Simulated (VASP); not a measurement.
# CaBrCl in VASP: settings compared

The runs below take CaBrCl through single point, with PBE, r2SCAN.

Everything below comes from runs of VASP 6.6.1. Logs are shortened: lines on timing, memory, paths and dates and some standing lists are left out, and cuts for length are marked.

## Step 1: The cell of the first run

The cell holds a slab with vacuum, 3 atoms: a = 3.993 Å, b = 3.993 Å, c = 30.924 Å, α = 90.00°, β = 90.00°, γ = 120.00°.

## Step 2: Single point, PBE

INCAR reads:

```
PREC = Accurate
ENCUT = 400
EDIFF = 1E-6
ISMEAR = 0
SIGMA = 0.01
LREAL = F
LASPH = T
NELM = 120
ALGO = Normal
ISIF = 2
LWAVE = F
LCHARG = F
LDIPOL = T
IDIPOL = 3
DIPOL = 0.5 0.5 0.291
GGA = PE
NBANDS = 19
GGA_COMPAT = F
NELMDL = -8
```

KPOINTS reads:

```
regular mesh
0
Gamma
  12 12 1
```

POSCAR reads:

```
CaBrCl
1.0
    3.9926951618      0.0000000000      0.0000000000
   -1.9963475809      3.4577754397      0.0000000000
    0.0000000000      0.0000000000     30.9238545568
Ca Cl Br
1 1 1
Direct
    0.3333333333      0.6666666667      0.2934376500
    0.6666666667      0.3333333333      0.3441817188
    0.6666666667      0.3333333333      0.2354930031
```

Potentials or basis: VASP PAW PBE potentials, release 64 (Ca_sv, Cl, Br).

Command:

```console
$ cat potpaw_PBE.64/Ca_sv/POTCAR potpaw_PBE.64/Cl/POTCAR potpaw_PBE.64/Br/POTCAR > POTCAR
$ mpirun -np 1 vasp_std > vasp.out
```

OUTCAR:

```text
PREC = Accurate
   ENCUT = 400
   EDIFF = 1E-6
   ISMEAR = 0
   LREAL = F
   LASPH = T
   NELM = 120
   ISIF = 2
   GGA = PE
   NELMDL = -8

 ion  position               nearest neighbor table
   1  0.333  0.667  0.293-   2 2.79   2 2.79   2 2.79   3 2.92   3 2.92   3 2.92
   2  0.667  0.333  0.344-   1 2.79   1 2.79   1 2.79
   3  0.667  0.333  0.235-   1 2.92   1 2.92   1 2.92

  LATTYP: Found a hexagonal cell.
 ALAT       =     3.9926951618
 C/A-ratio  =     7.7451078291

  Lattice vectors:

 A1 = (   3.9926951618,   0.0000000000,   0.0000000000)
 A2 = (  -1.9963475809,   3.4577754397,   0.0000000000)
 A3 = (   0.0000000000,   0.0000000000,  30.9238545568)

Analysis of symmetry for initial positions (statically):
=====================================================================
 Subroutine PRICEL returns:
 Original cell was already a primitive cell.

 Routine SETGRP: Setting up the symmetry group for a
 hexagonal supercell.

 Subroutine GETGRP returns: Found  6 space group operations
 (whereof  6 operations were pure point group operations)
 out of a pool of 24 trial point group operations.

The static configuration has the point symmetry C_3v.

Analysis of symmetry for dynamics (positions and initial velocities):
=====================================================================
 Subroutine PRICEL returns:
 Original cell was already a primitive cell.

 Routine SETGRP: Setting up the symmetry group for a
 hexagonal supercell.

 Subroutine GETGRP returns: Found  6 space group operations
 (whereof  6 operations were pure point group operations)
 out of a pool of 24 trial point group operations.

The dynamic configuration has the point symmetry C_3v.

 Subroutine INISYM returns: Found  6 space group operations
 (whereof  6 operations are pure point group operations),
 and found     1 'primitive' translations

----------------------------------------------------------------------------------------

                                     Primitive cell

  volume of cell :     426.9299

  direct lattice vectors                    reciprocal lattice vectors
     3.992695162  0.000000000  0.000000000     0.250457388  0.144601640  0.000000000
    -1.996347581  3.457775440  0.000000000     0.000000000  0.289203280  0.000000000
     0.000000000  0.000000000 30.923854557     0.000000000  0.000000000  0.032337495

  length of vectors
     3.992695162  3.992695162 30.923854557     0.289203280  0.289203280  0.032337495

  position of ions in fractional coordinates (direct lattice)
     0.333333333  0.666666667  0.293437650
     0.666666667  0.333333333  0.344181719
     0.666666667  0.333333333  0.235493003

  ion indices of the primitive-cell ions
   primitive index   ion index
                 1           1
                 2           2
                 3           3

----------------------------------------------------------------------------------------

 KPOINTS: regular mesh

Automatic generation of k-mesh.
 Grid dimensions read from file:
 generate k-points for:   12   12    1

 Generating k-lattice:

  Cartesian coordinates                     Fractional coordinates (reciprocal lattice)
     0.020871449  0.012050137  0.000000000     0.083333333 -0.000000000  0.000000000
     0.000000000  0.024100273  0.000000000     0.000000000  0.083333333  0.000000000
     0.000000000  0.000000000  0.032337495     0.000000000  0.000000000  1.000000000

  Length of vectors
     0.024100273  0.024100273  0.032337495

  Shift w.r.t. Gamma in fractional coordinates (k-lattice)
     0.000000000  0.000000000  0.000000000

 Subroutine IBZKPT returns following result:
 ===========================================

 Found     19 irreducible k-points:

 Following reciprocal coordinates:
            Coordinates               Weight
  0.000000  0.000000  0.000000      1.000000
  0.083333 -0.000000  0.000000      6.000000
  0.166667 -0.000000  0.000000      6.000000
  0.250000 -0.000000  0.000000      6.000000
  0.333333 -0.000000  0.000000      6.000000
  0.416667  0.000000  0.000000      6.000000
[... 11 lines left out ...]
  0.333333  0.250000  0.000000     12.000000
  0.333333  0.333333  0.000000      2.000000
   k-points           NKPTS =     19   k-points in BZ     NKDIM =     19   number of bands    NBANDS=     19
   number of dos      NEDOS =    301   number of ions     NIONS =      3
   total plane-waves  NPLWV = 164640
   dimension x,y,z NGX =    28 NGY =   28 NGZ =  210
   dimension x,y,z NGXF=    56 NGYF=   56 NGZF=  420
   ions per type =               1   1   1
   NGX,Y,Z   is equivalent  to a cutoff of  11.66, 11.66, 11.29 a.u.
   NGXF,Y,Z  is equivalent  to a cutoff of  23.32, 23.32, 22.58 a.u.
 SYSTEM =  unknown system
   PREC   = accura    normal or accurate (medium, high low for compatibility)
   ISTART =      0    job   : 0-new  1-cont  2-samecut
   ICHARG =      2    charge: 1-file 2-atom 10-const
   ISPIN  =      1    spin polarized calculation?
   LNONCOLLINEAR =      F non collinear calculations
   LSORBIT =      F    spin-orbit coupling
   LASPH  =      T    aspherical Exc in radial PAW
   ENCUT  =  400.0 eV  29.40 Ry    5.42 a.u.   6.51  6.51 50.43*2*pi/ulx,y,z
   NELM   =    120;   NELMIN=  2; NELMDL= -8     # of ELM steps
   EDIFF  = 0.1E-05   stopping-criterion for ELM
   LREAL  =      F    real-space projection
   EDIFFG = 0.1E-04   stopping-criterion for IOM
   NSW    =      0    number of steps for IOM
   IBRION =     -1    ionic relax: 0-MD 1-quasi-New 2-CG
   NFREE  =      0    steps in history (QN), initial steepest desc. (CG)
   ISIF   =      2    stress and relaxation
   ISYM   =      2    0-nonsym 1-usesym 2-fastsym
   POTIM  = 0.5000    time-step for ionic-motion
   TEBEG  =    0.0;   TEEND  =   0.0 temperature during run
   PSTRESS=    0.0 pullay stress
   NELECT =      24.0000    total number of electrons
   NUPDOWN=      -1.0000    fix difference up-down
   EMIN   =  10.00;   EMAX   =-10.00  energy-range for DOS
   EFERMI =   0.00;   METHOD = LEGACY
   ISMEAR =     0;   SIGMA  =   0.01  broadening in eV -4-tet -1-fermi 0-gaus
   EFERMI_NEDOS =   21; number of points for ismear=-14 and -15
   IALGO  =     38    algorithm
   IMIX   =      4    mixing-type and parameters
     AMIX     =   0.40;   BMIX     =  1.00
     AMIX_MAG =   1.60;   BMIX_MAG =  1.00
  volume/ion in A,a.u.               =     142.31       960.36
  Fermi-wavevector in a.u.,A,eV,Ry     =   0.627133  1.185110  5.351116  0.393296
  Thomas-Fermi vector in A             =   1.688627
   LORBIT       =      0    0 simple, 1 ext, 2 COOP (PROOUT), +10 PAW based schemes
   GGA     = PE    functional components
   LHFCALC =     F    Hartree Fock is set to
   AEXX    =    0.0000 exact exchange contribution
   IVDW    =     0    specifies the selected vdW correction
   LEPSILON=     F    determine dielectric tensor
   LRPA    =     F    only Hartree local field effects (RPA)
 non-spin polarized calculation
 Gauss-broadening in eV      SIGMA  =   0.01
  energy-cutoff  :      400.00
  volume of cell :      426.93
 maximum number of plane-waves:      7829
 NGX is ok and might be reduce to    28
   NGX = 13   NGY = 13   NGZ =101

 dipolmoment           0.000000      0.000000      0.000533 electrons x Angstroem

 number of electron      24.0000002 magnetization

 dipolmoment           0.000000      0.000000     -0.009274 electrons x Angstroem

 Free energy of the ion-electron system (eV)
  ---------------------------------------------------
  ext. energy  EPLUGINS =         0.00000000
  ---------------------------------------------------
  free energy    TOTEN  =       -11.65810794 eV

  energy without entropy =      -11.65810794  energy(sigma->0) =      -11.65810794

 E-fermi :  -6.0336     XC(G=0):  -1.9861

 val. band max:       -6.1219151599   @ k =   0.0000   0.0000   0.0000
 cond. band min:      -1.8552557503   @ k =   0.5000  -0.0000   0.0000
 fundamental gap:      4.2666594096
 Fermi energy:        -6.0335663060

 k-point     1 :       0.0000    0.0000    0.0000
  band No.  band energies     occupation
      1     -45.1004      2.00000
      2     -26.1108      2.00000
      3     -26.0991      2.00000
      4     -26.0991      2.00000
      5     -19.4183      2.00000
      6     -18.7404      2.00000
[... 11 lines left out ...]
     18       0.1489      0.00000
     19       0.6527      0.00000

 k-point     2 :       0.0833   -0.0000    0.0000
  band No.  band energies     occupation
      1     -45.0998      2.00000
      2     -26.1097      2.00000
      3     -26.1065      2.00000
      4     -26.1008      2.00000
      5     -19.4021      2.00000
      6     -18.7307      2.00000
[... 11 lines left out ...]
     18       0.2146      0.00000
     19       0.9393      0.00000

 k-point     3 :       0.1667   -0.0000    0.0000
  band No.  band energies     occupation
      1     -45.0983      2.00000
      2     -26.1338      2.00000
      3     -26.1055      2.00000
      4     -26.0995      2.00000
      5     -19.3587      2.00000
      6     -18.7029      2.00000
[... 11 lines left out ...]
     18       0.3866      0.00000
     19       1.3988      0.00000

 k-point     4 :       0.2500   -0.0000    0.0000
  band No.  band energies     occupation
      1     -45.0962      2.00000
      2     -26.1676      2.00000
      3     -26.1120      2.00000
      4     -26.0885      2.00000
      5     -19.3017      2.00000
      6     -18.6620      2.00000
[... 11 lines left out ...]
     18       0.6035      0.00000
     19       1.8849      0.00000

 k-point     5 :       0.3333   -0.0000    0.0000
  band No.  band energies     occupation
      1     -45.0941      2.00000
      2     -26.2010      2.00000
      3     -26.1184      2.00000
      4     -26.0775      2.00000
      5     -19.2473      2.00000
      6     -18.6170      2.00000
[... 11 lines left out ...]
     18       1.2729      0.00000
     19       2.3261      0.00000

 k-point     6 :       0.4167    0.0000    0.0000
  band No.  band energies     occupation
      1     -45.0926      2.00000
      2     -26.2251      2.00000
      3     -26.1230      2.00000
      4     -26.0694      2.00000
      5     -19.2093      2.00000
      6     -18.5815      2.00000
[... 11 lines left out ...]
     18       1.7337      0.00000
     19       2.2187      0.00000

 k-point     7 :       0.5000   -0.0000    0.0000
  band No.  band energies     occupation
      1     -45.0920      2.00000
      2     -26.2339      2.00000
      3     -26.1247      2.00000
      4     -26.0665      2.00000
      5     -19.1959      2.00000
      6     -18.5679      2.00000
[... 11 lines left out ...]
     18       1.7066      0.00000
     19       2.3667      0.00000

 k-point     8 :       0.0833    0.0833    0.0000
  band No.  band energies     occupation
      1     -45.0988      2.00000
      2     -26.1255      2.00000
      3     -26.1045      2.00000
      4     -26.1020      2.00000
      5     -19.3724      2.00000
      6     -18.7119      2.00000
[... 146 lines left out ...]
 k-point    15 :       0.3333    0.1667    0.0000
  band No.  band energies     occupation
      1     -45.0920      2.00000
      2     -26.2187      2.00000
      3     -26.1403      2.00000
      4     -26.0665      2.00000
      5     -19.1961      2.00000
      6     -18.5680      2.00000
[... 11 lines left out ...]
     18       2.1969      0.00000
     19       2.5144      0.00000

 k-point    16 :       0.4167    0.1667    0.0000
  band No.  band energies     occupation
      1     -45.0915      2.00000
      2     -26.2247      2.00000
      3     -26.1434      2.00000
      4     -26.0640      2.00000
      5     -19.1846      2.00000
      6     -18.5560      2.00000
[... 11 lines left out ...]
     18       2.1483      0.00000
     19       2.7200      0.00000

 k-point    17 :       0.2500    0.2500    0.0000
  band No.  band energies     occupation
      1     -45.0920      2.00000
      2     -26.2121      2.00000
      3     -26.1470      2.00000
      4     -26.0665      2.00000
      5     -19.1961      2.00000
      6     -18.5680      2.00000
[... 11 lines left out ...]
     18       2.2969      0.00000
     19       2.7290      0.00000

 k-point    18 :       0.3333    0.2500    0.0000
  band No.  band energies     occupation
      1     -45.0913      2.00000
      2     -26.2159      2.00000
      3     -26.1576      2.00000
      4     -26.0625      2.00000
      5     -19.1781      2.00000
      6     -18.5491      2.00000
[... 11 lines left out ...]
     18       2.4073      0.00000
     19       2.9227      0.00000

 k-point    19 :       0.3333    0.3333    0.0000
  band No.  band energies     occupation
      1     -45.0910      2.00000
      2     -26.2121      2.00000
      3     -26.1668      2.00000
      4     -26.0610      2.00000
      5     -19.1717      2.00000
      6     -18.5420      2.00000
[... 11 lines left out ...]
     18       2.5531      0.00000
     19       2.7575      0.00000

------------------------ aborting loop because EDIFF is reached ----------------------------------------

 vacuum level on the upper side and lower side of the slab       (xc-potential included)        -0.066         0.053

  FORCE on cell =-STRESS in cart. coord.  units (eV):
  Direction    XX          YY          ZZ          XY          YZ          ZX
  --------------------------------------------------------------------------------------
  -------------------------------------------------------------------------------------
  Total        0.3761641      0.3761641      0.2452250     -0.0000000      0.0000000     -0.0000000
  in kB        1.4116639      1.4116639      0.9202773     -0.0000000      0.0000000     -0.0000000
  external PRESSURE =       1.2478684 kB  Pullay stress =       0.0000000 kB

 VOLUME and BASIS-vectors are now :
 -----------------------------------------------------------------------------
  energy-cutoff  :      400.00
  volume of cell :      426.93
      direct lattice vectors                 reciprocal lattice vectors
     3.992695162  0.000000000  0.000000000     0.250457388  0.144601640  0.000000000
    -1.996347581  3.457775440  0.000000000     0.000000000  0.289203280  0.000000000
     0.000000000  0.000000000 30.923854557     0.000000000  0.000000000  0.032337495

 POSITION                                       TOTAL-FORCE (eV/Angst)
 -----------------------------------------------------------------------------------
     -0.00000      2.30518      9.07422         0.000000     -0.000000      0.026469
      1.99635      1.15259     10.64343        -0.000000      0.000000      0.069274
      1.99635      1.15259      7.28235        -0.000000     -0.000000     -0.095743
 -----------------------------------------------------------------------------------
    total drift:                               -0.000000      0.000000      0.000034

  FREE ENERGIE OF THE ION-ELECTRON SYSTEM (eV)
  ---------------------------------------------------
  free  energy   TOTEN  =       -11.6581079392 eV

  energy  without entropy=      -11.6581079392  energy(sigma->0) =      -11.65810794

 vacuum level on the upper side and lower side of the slab         1.496         1.617
```

Run time: 3.4 min. Hardware: 1 thread of AMD EPYC 7R43 (Zen 3), shared host; peak memory 0.41 GiB.

Results:

```yaml
Free_energy: -11.6581 eV
Largest_force: 0.096 eV/Å
Band_gap_on_the_k_mesh: 4.27 eV (least direct gap 4.45 eV)
```

Forces in eV/Å, atoms in the order of the input:
```
Ca   0.000  0.000  0.026
Cl   0.000  0.000  0.069
Br   0.000  0.000 -0.096
```

## Step 3: Single point, r2SCAN

POSCAR is that of step 2.

INCAR.step1 reads:

```
SYSTEM = CaBrCl
  ALGO = Normal
  DIPOL = 0.5 0.5 0.291
  EDIFF = 1E-5
  ENCUT = 440
  GGA = PE
  GGA_COMPAT = .False.
  IDIPOL = 3
  ISMEAR = 0
  LASPH = .True.
  LCHARG = .False.
  LDIPOL = .True.
  LREAL = .False.
  LWAVE = .True.
  NBANDS = 19
  NELM = 120
  NELMDL = -8
  PREC = Accurate
  SIGMA = 0.01
```

INCAR.step2 reads:

```
SYSTEM = CaBrCl
  ALGO = Normal
  DIPOL = 0.5 0.5 0.291
  EDIFF = 1E-6
  ENCUT = 440
  GGA_COMPAT = .False.
  IDIPOL = 3
  ISIF = 2
  ISMEAR = 0
  ISTART = 1
  LASPH = .True.
  LCHARG = .False.
  LDIPOL = .True.
  LMIXTAU = .True.
  LREAL = .False.
  LWAVE = .False.
  METAGGA = R2SCAN
  NBANDS = 19
  NELM = 120
  PREC = Accurate
  SIGMA = 0.01
```

KPOINTS reads:

```
k-points
0
Gamma
  12 12 1
  0 0 0
```

Potentials or basis: VASP PAW PBE potentials, release 64 (Ca_sv, Cl, Br).

Command:

```console
$ cat potpaw_PBE.64/Ca_sv/POTCAR potpaw_PBE.64/Cl/POTCAR potpaw_PBE.64/Br/POTCAR > POTCAR
$ cp INCAR.step1 INCAR
$ mpirun -np 1 vasp_std > vasp.out
$ cp INCAR.step2 INCAR
$ mpirun -np 1 vasp_std > vasp.out
```

Run time: 17 min. Hardware: 1 thread of AMD EPYC 7R43 (Zen 3), shared host; peak memory 0.48 GiB.

The run converged. Its results:

```yaml
Free_energy: -33.3412 eV
Largest_force: 0.026 eV/Å
Band_gap_on_the_k_mesh: 4.71 eV (least direct gap 4.90 eV)
```

Forces on the atoms (eV/Å):
```
Ca   0.000  0.000  0.000
Cl   0.000  0.000  0.026
Br   0.000  0.000 -0.026
```

Levels at points of the mesh, in eV from the valence-band top:
```csv
k point,band 10,band 11,band 12,band 13,band 14,band 15
"(0.00, 0.00, 0.00)",-0.33,0.00,0.00,5.48,6.15,6.48
"(0.50, 0.00, 0.00)",-1.41,-0.40,-0.20,4.71,7.05,7.37
```

Caveat: the PAW data sets were made with another functional, which shifts forces and pressure a little.
